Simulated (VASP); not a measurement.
# WC4 (P6/mmm) in VASP: notebook, part 2 of 2

VASP 6.6.1. The steps go on from the part before.

### 3 Single point, PBE

Input file INCAR:

```
SYSTEM = WC4
PREC = Accurate
ENCUT = 520
EDIFF = 1E-7
ISMEAR = 0
SIGMA = 0.2
LREAL = .False.
LASPH = .True.
NELM = 80
ALGO = Normal
ISIF = 2
LWAVE = .False.
LCHARG = .False.
GGA = PE
NBANDS = 41
```

Input file KPOINTS:

```
regular mesh
0
Gamma
  8 6 2
  0 0 0
```

Input file POSCAR:

```
WC4
1.0
    2.5110632489      0.0000000000      0.0000000000
    0.0000000001      4.3492891282      0.0000000000
    0.0000000000      0.0000000000     14.0077174579
W C
2 8
Direct
    0.0000000000      0.0000000000      0.0000000000
    0.5000000000      0.5000000000      0.0000000000
    0.5000000000      0.1666666667      0.3424827808
    0.0000000000      0.6666666667      0.3424827808
    0.0000000000      0.3333333333      0.3424827808
    0.5000000000      0.8333333333      0.3424827808
    0.0000000000      0.3333333333      0.6575172192
    0.5000000000      0.8333333333      0.6575172192
    0.5000000000      0.1666666667      0.6575172192
    0.0000000000      0.6666666667      0.6575172192
```

Potentials or basis: VASP PAW PBE potentials, release 64 (W_sv, C).

Command:

```bash
cat potpaw_PBE.64/W_sv/POTCAR potpaw_PBE.64/C/POTCAR > POTCAR
mpirun -np 1 vasp_std > vasp.out
```

OUTCAR:

```text
SYSTEM = WC4
   PREC = Accurate
   ENCUT = 520
   EDIFF = 1E-7
   ISMEAR = 0
   LREAL = .False.
   LASPH = .True.
   NELM = 80
   ISIF = 2
   GGA = PE

 ion  position               nearest neighbor table
   1  0.000  0.000  0.000-   2 2.51   2 2.51   2 2.51   2 2.51
   2  0.500  0.500  0.000-   1 2.51   1 2.51   1 2.51   1 2.51
   3  0.500  0.167  0.342-   5 1.45   5 1.45   6 1.45
   4  0.000  0.667  0.342-   6 1.45   6 1.45   5 1.45
   5  0.000  0.333  0.342-   3 1.45   3 1.45   4 1.45
   6  0.500  0.833  0.342-   4 1.45   4 1.45   3 1.45
   7  0.000  0.333  0.658-   9 1.45   9 1.45  10 1.45
   8  0.500  0.833  0.658-  10 1.45  10 1.45   9 1.45
   9  0.500  0.167  0.658-   7 1.45   7 1.45   8 1.45
  10  0.000  0.667  0.658-   8 1.45   8 1.45   7 1.45

  LATTYP: Found a simple orthorhombic cell.
 ALAT       =     2.5110632489
 B/A-ratio  =     1.7320508076
 C/A-ratio  =     5.5784008882

  Lattice vectors:

 A1 = (   2.5110632489,   0.0000000000,   0.0000000000)
 A2 = (   0.0000000001,   4.3492891282,   0.0000000000)
 A3 = (   0.0000000000,   0.0000000000,  14.0077174579)

Analysis of symmetry for initial positions (statically):
=====================================================================
 Subroutine PRICEL returns following result:

  LATTYP: Found a hexagonal cell.
 ALAT       =     2.5110632489
 C/A-ratio  =     5.5784008882

  Lattice vectors:

 A1 = (  -2.5110632489,   0.0000000000,   0.0000000000)
 A2 = (   1.2555316244,  -2.1746445641,   0.0000000000)
 A3 = (   0.0000000000,   0.0000000000,  14.0077174579)

   2 primitive cells build up your supercell.

 Routine SETGRP: Setting up the symmetry group for a
 simple orthorhombic supercell.

 Subroutine GETGRP returns: Found  8 space group operations
 (whereof  8 operations were pure point group operations)
 out of a pool of  8 trial point group operations.
[... 156 lines left out ...]
   LORBIT       =      0    0 simple, 1 ext, 2 COOP (PROOUT), +10 PAW based schemes
   GGA     = PE    functional components
   LHFCALC =     F    Hartree Fock is set to
   AEXX    =    0.0000 exact exchange contribution
   IVDW    =     0    specifies the selected vdW correction
   LEPSILON=     F    determine dielectric tensor
   LRPA    =     F    only Hartree local field effects (RPA)
 non-spin polarized calculation
 Gauss-broadening in eV      SIGMA  =   0.20
  energy-cutoff  :      520.00
  volume of cell :      152.98
 maximum number of plane-waves:      4148
 NGX is ok and might be reduce to    20

 number of electron      60.0000004 magnetization

 Free energy of the ion-electron system (eV)
  ---------------------------------------------------
  ext. energy  EPLUGINS =         0.00000000
  ---------------------------------------------------
  free energy    TOTEN  =       -93.62369772 eV

  energy without entropy =      -93.56227850  energy(sigma->0) =      -93.59298811

 E-fermi :   2.6004     XC(G=0):  -8.8385

 val. band max:        2.5865723619   @ k =   0.3750   0.0000   0.5000
 cond. band min:       2.6629235954   @ k =   0.2500   0.1667   0.5000
 fundamental gap:      0.0763512335
 Fermi energy:         2.6004204461

 k-point     1 :       0.0000    0.0000    0.0000
  band No.  band energies     occupation
      1     -71.2385      2.00000
      2     -70.9008      2.00000
      3     -36.7416      2.00000
      4     -35.6901      2.00000
      5     -35.2493      2.00000
      6     -34.6604      2.00000
[... 1045 lines left out ...]
     40       8.7721      0.00000
     41      10.4910      0.00000

 [... further k-points ...]

------------------------ aborting loop because EDIFF is reached ----------------------------------------

  FORCE on cell =-STRESS in cart. coord.  units (eV):
  Direction    XX          YY          ZZ          XY          YZ          ZX
  --------------------------------------------------------------------------------------
  -------------------------------------------------------------------------------------
  Total        1.9214049      1.9647922      0.0102802      0.0000000      0.0000000      0.0000000
  in kB       20.1226966     20.5770871      0.1076631      0.0000000      0.0000000      0.0000000
  external PRESSURE =      13.6024822 kB  Pullay stress =       0.0000000 kB

 VOLUME and BASIS-vectors are now :
 -----------------------------------------------------------------------------
  energy-cutoff  :      520.00
  volume of cell :      152.98
      direct lattice vectors                 reciprocal lattice vectors
     2.511063249  0.000000000  0.000000000     0.398237679 -0.000000000  0.000000000
     0.000000000  4.349289128  0.000000000     0.000000000  0.229922631  0.000000000
     0.000000000  0.000000000 14.007717458     0.000000000  0.000000000  0.071389218

 POSITION                                       TOTAL-FORCE (eV/Angst)
 -----------------------------------------------------------------------------------
      0.00000      0.00000      0.00000        -0.000000      0.000000     -0.000000
      1.25553      2.17464      0.00000        -0.000000      0.000000     -0.000000
      1.25553      0.72488      4.79740        -0.000000     -0.013825      0.000483
      0.00000      2.89953      4.79740        -0.000000     -0.013825      0.000483
      0.00000      1.44976      4.79740         0.000000      0.013825      0.000483
      1.25553      3.62441      4.79740         0.000000      0.013825      0.000483
      0.00000      1.44976      9.21032         0.000000      0.013825     -0.000483
      1.25553      3.62441      9.21032         0.000000      0.013825     -0.000483
      1.25553      0.72488      9.21032        -0.000000     -0.013825     -0.000483
      0.00000      2.89953      9.21032        -0.000000     -0.013825     -0.000483
 -----------------------------------------------------------------------------------
    total drift:                               -0.000000      0.000000     -0.000000

  FREE ENERGIE OF THE ION-ELECTRON SYSTEM (eV)
  ---------------------------------------------------
  free  energy   TOTEN  =       -93.6236977194 eV

  energy  without entropy=      -93.5622785031  energy(sigma->0) =      -93.59298811
```

OSZICAR:

```text
N       E                     dE             d eps       ncg     rms          rms(c)
DAV:   1     0.518169824372E+03    0.51817E+03   -0.31251E+04  3520   0.141E+03
DAV:   2    -0.632768922984E+02   -0.58145E+03   -0.55571E+03  3946   0.395E+02
DAV:   3    -0.986416067880E+02   -0.35365E+02   -0.34648E+02  4021   0.971E+01
DAV:   4    -0.994982968130E+02   -0.85669E+00   -0.85354E+00  3966   0.159E+01
DAV:   5    -0.995304421008E+02   -0.32145E-01   -0.32128E-01  4515   0.288E+00    0.316E+01
DAV:   6    -0.950179763834E+02    0.45125E+01   -0.10124E+01  3747   0.103E+01    0.152E+01
DAV:   7    -0.938791206217E+02    0.11389E+01   -0.82734E+00  3565   0.626E+00    0.573E+00
DAV:   8    -0.936378026607E+02    0.24132E+00   -0.63476E-01  3825   0.375E+00    0.133E+00
DAV:   9    -0.936224801103E+02    0.15323E-01   -0.75330E-02  3810   0.997E-01    0.701E-01
DAV:  10    -0.936251496468E+02   -0.26695E-02   -0.36905E-02  3779   0.604E-01    0.220E-01
DAV:  11    -0.936234352952E+02    0.17144E-02   -0.57460E-03  3705   0.196E-01    0.586E-02
DAV:  12    -0.936236764855E+02   -0.24119E-03   -0.27727E-04  3946   0.722E-02    0.344E-02
DAV:  13    -0.936236952132E+02   -0.18728E-04   -0.16725E-04  3694   0.500E-02    0.102E-02
DAV:  14    -0.936236971959E+02   -0.19826E-05   -0.10239E-05  3879   0.139E-02    0.240E-03
DAV:  15    -0.936236976906E+02   -0.49469E-06   -0.94938E-07  3638   0.385E-03    0.134E-03
DAV:  16    -0.936236977194E+02   -0.28812E-07   -0.18833E-07  3026   0.165E-03
   1 F= -.93623698E+02 E0= -.93592988E+02  d E =-.614192E-01
```

stdout:

```text
POSCAR found type information on POSCAR W C
 POSCAR found :  2 types and      10 ions
 scaLAPACK will be used
 LDA part: xc-table for (Slater+PW92), standard interpolation
 POSCAR, INCAR and KPOINTS ok, starting setup
 FFT: planning ... GRIDC
 FFT: planning ... GRID_SOFT
 FFT: planning ... GRID
 WAVECAR not read
 entering main loop
```

It took 2.5 min on 1 thread of AMD EPYC 9R45 (Zen 5), shared host; peak memory 0.33 GiB.

Results:

| Property | Result |
| --- | --- |
| Free energy | -93.6237 eV |
| Pressure | 1.4 GPa |
| Largest force | 0.014 eV/Å |
| Band gap on the k mesh | zero (bands 30 and 31 overlap by 2.00 eV) |

Forces in eV/Å, atoms in the order of the input:
```
W    0.000  0.000  0.000
W    0.000  0.000  0.000
C    0.000 -0.014  0.000
C    0.000 -0.014  0.000
C    0.000  0.014  0.000
C    0.000  0.014  0.000
C    0.000  0.014  0.000
C    0.000  0.014  0.000
C    0.000 -0.014  0.000
C    0.000 -0.014  0.000
```

Stress tensor (GPa, compression positive):
```
2.01 0.00 0.00
0.00 2.06 0.00
0.00 0.00 0.01
```

Caveat: spin-orbit coupling is left out, which moves the levels of the heavy elements.

The gap in the log of VASP goes by the Fermi energy; the results here count the filled bands.